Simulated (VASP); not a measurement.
**TiO2: single point with PBE+U**

Crystal: TiO2.

```
Ti O
1.0
     4.64328    0.00000    0.00000
     0.00000    4.64328    0.00000
     0.00000    0.00000    2.96388
Ti O
2 4
Cartesian
  0.0000 0.0000 0.0000
  2.3216 2.3216 1.4819
  1.4168 1.4168 0.0000
  0.9048 3.7384 1.4819
  3.2265 3.2265 0.0000
  3.7384 0.9048 1.4819
```

```yaml
Program: VASP 6.6.1
Task: single point
Functional: PBE
Potentials_or_basis: VASP PAW PBE potentials, release 64 (Ti_sv, O)
Cutoff: 600 eV
k_mesh: 6 × 6 × 10
Occupations: gaussian, width 0.02 eV
Spin: no spin polarisation
Hubbard_terms: Ti d U = 1.0 eV
Dipole_correction: no
Further_INCAR_settings: ALGO = Normal; EDIFF = 1e-06; NBANDS = 33
```

The pressure is 2.1 GPa and the largest force is 0.062 eV/Å. The band gap on the k mesh is 1.95 eV.

Forces in eV/Å, atoms in the order of the input:
```
Ti   0.000  0.000  0.000
Ti   0.000  0.000  0.000
O   -0.044 -0.044  0.000
O    0.044 -0.044  0.000
O    0.044  0.044  0.000
O   -0.044  0.044  0.000
```

Stress tensor (GPa, compression positive):
```
1.61 0.00 0.00
0.00 1.61 0.00
0.00 0.00 3.22
```

Levels at points of the mesh, in eV from the valence-band top:
| k point | band 22 | band 23 | band 24 | band 25 | band 26 | band 27 |
| --- | --- | --- | --- | --- | --- | --- |
| (0.00, 0.00, 0.00) | -0.45 | -0.45 | 0.00 | 1.95 | 2.22 | 2.51 |
| (0.50, 0.00, 0.00) | -1.57 | -0.72 | -0.72 | 2.59 | 2.59 | 3.06 |
| (0.50, 0.50, 0.00) | -1.28 | -1.07 | -1.07 | 1.98 | 1.98 | 2.60 |
| (0.00, 0.00, 0.50) | -2.23 | -1.42 | -1.42 | 2.99 | 2.99 | 3.27 |
| (0.50, 0.00, 0.50) | -1.98 | -1.00 | -1.00 | 2.00 | 2.00 | 3.30 |
| (0.50, 0.50, 0.50) | -1.21 | -0.69 | -0.69 | 2.64 | 2.64 | 3.25 |

Eigenvalues of the final occupation matrices:
| site | spin | trace | eigenvalues |
| --- | --- | --- | --- |
| site 1 d | 1 | 0.84 | 0.10 0.11 0.11 0.25 0.28 |
| site 1 d | 2 | 0.84 | 0.10 0.11 0.11 0.25 0.28 |
| site 2 d | 1 | 0.84 | 0.10 0.11 0.11 0.25 0.28 |
| site 2 d | 2 | 0.84 | 0.10 0.11 0.11 0.25 0.28 |

Run time: 3.5 min on 1 thread of Oxide Virtual Turin-like Processor, on a shared host, peak memory 0.23 GiB.

A k mesh can miss the band edges.
